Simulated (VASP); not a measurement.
# WC (Fm-3m) in VASP: further runs

Aim: see how the results for WC move with the level of theory and the settings. Levels: PBEsol, BLYP, LDA. Tasks: single point.

All numbers are computed with VASP 6.6.1; they aren't measurements. Logs are shortened: lines on timing, memory, paths and dates and some standing lists are left out, and cuts for length are marked.

## (1) The cell of the first run

It takes space group Fm-3m (No. 225, cubic). Conventional cell: a = 4.385 Å, b = 4.385 Å, c = 4.385 Å, α = 90.00°, β = 90.00°, γ = 90.00°. W (site symmetry m-3m) has 6 C at 2.19 Å within 2.9 Å. Within 2.9 Å of C (site symmetry m-3m) lie 6 W at 2.19 Å.

## (2) Single point, PBEsol

Contents of INCAR:

```
SYSTEM = WC
PREC = Accurate
ENCUT = 600
EDIFF = 1E-6
ISMEAR = -1
SIGMA = 0.1
LREAL = .FALSE.
LASPH = .TRUE.
NELM = 120
ALGO = Normal
ISIF = 2
LWAVE = .FALSE.
LCHARG = .TRUE.
GGA = PS
LELF = .TRUE.
LVHAR = .TRUE.
NBANDS = 16
GGA_COMPAT = .FALSE.
```

Contents of KPOINTS:

```
Automatic mesh
0
G
  11 11 11
  0 0 0
```

Contents of POSCAR:

```
WC
1.0
    0.0000000000      2.1926850000      2.1926850000
    2.1926850000      0.0000000000      2.1926850000
    2.1926850000      2.1926850000      0.0000000000
W C
1 1
Direct
    0.0000000000      0.0000000000      0.0000000000
    0.5000000000      0.5000000000      0.5000000000
```

Potentials or basis: VASP PAW PBE potentials, release 64 (W_sv, C).

Started as:

```console
cat potpaw_PBE.64/W_sv/POTCAR potpaw_PBE.64/C/POTCAR > POTCAR
mpirun -np 1 vasp_std > vasp.out
```

OUTCAR:

```text
SYSTEM = WC
   PREC = Accurate
   ENCUT = 600
   EDIFF = 1E-6
   ISMEAR = -1
   LREAL = .FALSE.
   LASPH = .TRUE.
   NELM = 120
   ISIF = 2
   GGA = PS

 ion  position               nearest neighbor table
   1  0.000  0.000  0.000-   2 2.19   2 2.19   2 2.19   2 2.19   2 2.19   2 2.19
   2  0.500  0.500  0.500-   1 2.19   1 2.19   1 2.19   1 2.19   1 2.19   1 2.19

  LATTYP: Found a face centered cubic cell.
 ALAT       =     4.3853700000

  Lattice vectors:

 A1 = (   0.0000000000,   2.1926850000,   2.1926850000)
 A2 = (   2.1926850000,   0.0000000000,   2.1926850000)
 A3 = (   2.1926850000,   2.1926850000,   0.0000000000)

Analysis of symmetry for initial positions (statically):
=====================================================================
 Subroutine PRICEL returns:
 Original cell was already a primitive cell.

 Routine SETGRP: Setting up the symmetry group for a
 face centered cubic supercell.

 Subroutine GETGRP returns: Found 48 space group operations
 (whereof 48 operations were pure point group operations)
 out of a pool of 48 trial point group operations.

The static configuration has the point symmetry O_h .

Analysis of symmetry for dynamics (positions and initial velocities):
=====================================================================
 Subroutine PRICEL returns:
 Original cell was already a primitive cell.

 Routine SETGRP: Setting up the symmetry group for a
 face centered cubic supercell.

 Subroutine GETGRP returns: Found 48 space group operations
 (whereof 48 operations were pure point group operations)
 out of a pool of 48 trial point group operations.

The dynamic configuration has the point symmetry O_h .

 Subroutine INISYM returns: Found 48 space group operations
 (whereof 48 operations are pure point group operations),
 and found     1 'primitive' translations

----------------------------------------------------------------------------------------

                                     Primitive cell

  volume of cell :      21.0843

  direct lattice vectors                    reciprocal lattice vectors
     0.000000000  2.192685000  2.192685000    -0.228030930  0.228030930  0.228030930
     2.192685000  0.000000000  2.192685000     0.228030930 -0.228030930  0.228030930
     2.192685000  2.192685000  0.000000000     0.228030930  0.228030930 -0.228030930

  length of vectors
     3.100924865  3.100924865  3.100924865     0.394961157  0.394961157  0.394961157

  position of ions in fractional coordinates (direct lattice)
     0.000000000  0.000000000  0.000000000
     0.500000000  0.500000000  0.500000000

  ion indices of the primitive-cell ions
   primitive index   ion index
                 1           1
                 2           2

----------------------------------------------------------------------------------------

 KPOINTS: Automatic mesh

Automatic generation of k-mesh.
 Grid dimensions read from file:
 generate k-points for:   11   11   11

 Generating k-lattice:

  Cartesian coordinates                     Fractional coordinates (reciprocal lattice)
    -0.020730085  0.020730085  0.020730085     0.090909091  0.000000000  0.000000000
     0.020730085 -0.020730085  0.020730085     0.000000000  0.090909091  0.000000000
     0.020730085  0.020730085 -0.020730085     0.000000000  0.000000000  0.090909091

  Length of vectors
     0.035905560  0.035905560  0.035905560

  Shift w.r.t. Gamma in fractional coordinates (k-lattice)
     0.000000000  0.000000000  0.000000000

 Subroutine IBZKPT returns following result:
 ===========================================

 Found     56 irreducible k-points:

 Following reciprocal coordinates:
            Coordinates               Weight
  0.000000  0.000000  0.000000      1.000000
  0.090909  0.000000  0.000000      8.000000
  0.181818  0.000000  0.000000      8.000000
  0.272727  0.000000  0.000000      8.000000
  0.363636  0.000000  0.000000      8.000000
  0.454545  0.000000  0.000000      8.000000
[... 16 lines left out ...]
 -0.272727  0.181818  0.000000     24.000000
 -0.181818  0.181818  0.000000     12.000000
 [... further k-points ...]
   k-points           NKPTS =     56   k-points in BZ     NKDIM =     56   number of bands    NBANDS=     16
   number of dos      NEDOS =    301   number of ions     NIONS =      2
   total plane-waves  NPLWV =  21952
   dimension x,y,z NGX =    28 NGY =   28 NGZ =   28
   dimension x,y,z NGXF=    56 NGYF=   56 NGZF=   56
   ions per type =               1   1
   NGX,Y,Z   is equivalent  to a cutoff of  15.01, 15.01, 15.01 a.u.
   NGXF,Y,Z  is equivalent  to a cutoff of  30.02, 30.02, 30.02 a.u.
 SYSTEM =  WC
   PREC   = accura    normal or accurate (medium, high low for compatibility)
   ISTART =      0    job   : 0-new  1-cont  2-samecut
   ICHARG =      2    charge: 1-file 2-atom 10-const
   ISPIN  =      1    spin polarized calculation?
   LNONCOLLINEAR =      F non collinear calculations
   LSORBIT =      F    spin-orbit coupling
   LASPH  =      T    aspherical Exc in radial PAW
   ENCUT  =  600.0 eV  44.10 Ry    6.64 a.u.   6.19  6.19  6.19*2*pi/ulx,y,z
   NELM   =    120;   NELMIN=  2; NELMDL= -5     # of ELM steps
   EDIFF  = 0.1E-05   stopping-criterion for ELM
   LREAL  =      F    real-space projection
   EDIFFG = 0.1E-04   stopping-criterion for IOM
   NSW    =      0    number of steps for IOM
   IBRION =     -1    ionic relax: 0-MD 1-quasi-New 2-CG
   NFREE  =      0    steps in history (QN), initial steepest desc. (CG)
   ISIF   =      2    stress and relaxation
   ISYM   =      2    0-nonsym 1-usesym 2-fastsym
   POTIM  = 0.5000    time-step for ionic-motion
   TEBEG  =    0.0;   TEEND  =   0.0 temperature during run
   PSTRESS=    0.0 pullay stress
   NELECT =      18.0000    total number of electrons
   NUPDOWN=      -1.0000    fix difference up-down
   EMIN   =  10.00;   EMAX   =-10.00  energy-range for DOS
   EFERMI =   0.00;   METHOD = LEGACY
   ISMEAR =    -1;   SIGMA  =   0.10  broadening in eV -4-tet -1-fermi 0-gaus
   EFERMI_NEDOS =   21; number of points for ismear=-14 and -15
   IALGO  =     38    algorithm
   IMIX   =      4    mixing-type and parameters
     AMIX     =   0.40;   BMIX     =  1.00
     AMIX_MAG =   1.60;   BMIX_MAG =  1.00
  volume/ion in A,a.u.               =      10.54        71.14
  Fermi-wavevector in a.u.,A,eV,Ry     =   1.553028  2.934798 32.815857  2.411897
  Thomas-Fermi vector in A             =   2.657318
   LORBIT       =      0    0 simple, 1 ext, 2 COOP (PROOUT), +10 PAW based schemes
   GGA     = PS    functional components
   LHFCALC =     F    Hartree Fock is set to
   AEXX    =    0.0000 exact exchange contribution
   IVDW    =     0    specifies the selected vdW correction
   LEPSILON=     F    determine dielectric tensor
   LRPA    =     F    only Hartree local field effects (RPA)
 non-spin polarized calculation
  energy-cutoff  :      600.00
  volume of cell :       21.08
 maximum number of plane-waves:       725
 NGX is ok and might be reduce to    28

 number of electron      18.0000001 magnetization

 Free energy of the ion-electron system (eV)
  ---------------------------------------------------
  ext. energy  EPLUGINS =         0.00000000
  ---------------------------------------------------
  free energy    TOTEN  =       -22.99230774 eV

  energy without entropy =      -22.95107387  energy(sigma->0) =      -22.97169081

 E-fermi :  12.2413     XC(G=0): -13.8417

 val. band max:       12.2381393972   @ k =  -0.0909   0.0909   0.0000
 cond. band min:      12.2664031435   @ k =   0.4545   0.0909   0.0000
 fundamental gap:      0.0282637463
 Fermi energy:        12.2412901612

 k-point     1 :       0.0000    0.0000    0.0000
  band No.  band energies     occupation
      1     -63.1201      2.00000
      2     -27.1166      2.00000
      3     -27.1166      2.00000
      4     -27.1166      2.00000
      5      -3.5265      2.00000
      6       9.4904      2.00000
[... 8 lines left out ...]
     15      21.8778      0.00000
     16      35.4858      0.00000

 k-point     2 :       0.0909    0.0000    0.0000
  band No.  band energies     occupation
      1     -63.1171      2.00000
      2     -27.1655      2.00000
      3     -27.1219      2.00000
      4     -27.1219      2.00000
      5      -3.2941      2.00000
      6       8.7200      2.00000
[... 8 lines left out ...]
     15      22.4190      0.00000
     16      33.1691      0.00000

 k-point     3 :       0.1818    0.0000    0.0000
  band No.  band energies     occupation
      1     -63.1092      2.00000
      2     -27.2948      2.00000
      3     -27.1359      2.00000
      4     -27.1359      2.00000
      5      -2.6305      2.00000
      6       7.2470      2.00000
[... 8 lines left out ...]
     15      23.7001      0.00000
     16      30.3257      0.00000

 k-point     4 :       0.2727    0.0000    0.0000
  band No.  band energies     occupation
      1     -63.0989      2.00000
      2     -27.4600      2.00000
      3     -27.1542      2.00000
      4     -27.1542      2.00000
      5      -1.6271      2.00000
      6       5.6545      2.00000
[... 8 lines left out ...]
     15      24.5844      0.00000
     16      28.5696      0.00000
[... 324 lines left out ...]
 k-point    22 :      -0.3636    0.1818    0.0000
  band No.  band energies     occupation
      1     -63.0802      2.00000
      2     -27.6170      2.00000
      3     -27.3128      2.00000
      4     -27.1962      2.00000
      5       0.3197      2.00000
      6       3.4931      2.00000
[... 8 lines left out ...]
     15      24.6326      0.00000
     16      25.2909      0.00000

 k-point    23 :      -0.2727    0.1818    0.0000
  band No.  band energies     occupation
      1     -63.0866      2.00000
      2     -27.5383      2.00000
      3     -27.2985      2.00000
      4     -27.1692      2.00000
      5      -0.4543      2.00000
      6       4.2833      2.00000
[... 8 lines left out ...]
     15      24.8628      0.00000
     16      25.4051      0.00000

 k-point    24 :      -0.1818    0.1818    0.0000
  band No.  band energies     occupation
      1     -63.0954      2.00000
      2     -27.4416      2.00000
      3     -27.2501      2.00000
      4     -27.1458      2.00000
      5      -1.3831      2.00000
      6       5.3864      2.00000
[... 8 lines left out ...]
     15      24.9920      0.00000
     16      25.9004      0.00000

 [... further k-points ...]

------------------------ aborting loop because EDIFF is reached ----------------------------------------

  FORCE on cell =-STRESS in cart. coord.  units (eV):
  Direction    XX          YY          ZZ          XY          YZ          ZX
  --------------------------------------------------------------------------------------
  -------------------------------------------------------------------------------------
  Total       -1.1712435     -1.1712435     -1.1712435      0.0000000      0.0000000      0.0000000
  in kB      -89.0018526    -89.0018526    -89.0018526      0.0000000      0.0000000      0.0000000
  external PRESSURE =     -89.0018526 kB  Pullay stress =       0.0000000 kB

 VOLUME and BASIS-vectors are now :
 -----------------------------------------------------------------------------
  energy-cutoff  :      600.00
  volume of cell :       21.08
      direct lattice vectors                 reciprocal lattice vectors
     0.000000000  2.192685000  2.192685000    -0.228030930  0.228030930  0.228030930
     2.192685000  0.000000000  2.192685000     0.228030930 -0.228030930  0.228030930
     2.192685000  2.192685000  0.000000000     0.228030930  0.228030930 -0.228030930

 POSITION                                       TOTAL-FORCE (eV/Angst)
 -----------------------------------------------------------------------------------
      0.00000      0.00000      0.00000         0.000000      0.000000      0.000000
      2.19268      2.19268      2.19268         0.000000      0.000000     -0.000000
 -----------------------------------------------------------------------------------
    total drift:                               -0.000000      0.000000      0.000000

  FREE ENERGIE OF THE ION-ELECTRON SYSTEM (eV)
  ---------------------------------------------------
  free  energy   TOTEN  =       -22.9923077406 eV

  energy  without entropy=      -22.9510738714  energy(sigma->0) =      -22.97169081
```

It took 75 s on 1 thread of AMD EPYC 7R43 (Zen 3), shared host; peak memory 0.13 GiB.

What came out:

```
Free energy            : -22.9923 eV
Pressure               : -8.9 GPa
Band gap on the k mesh : zero (bands 9 and 10 overlap by 3.07 eV)
```

Caveat: the cell stands under tension; the PAW data sets were made with another functional, which shifts forces and pressure a little; spin-orbit coupling is left out, which moves the levels of the heavy elements.

(Part 1 of 2 ends here.)

The gap in the log of VASP goes by the Fermi energy; the results here count the filled bands.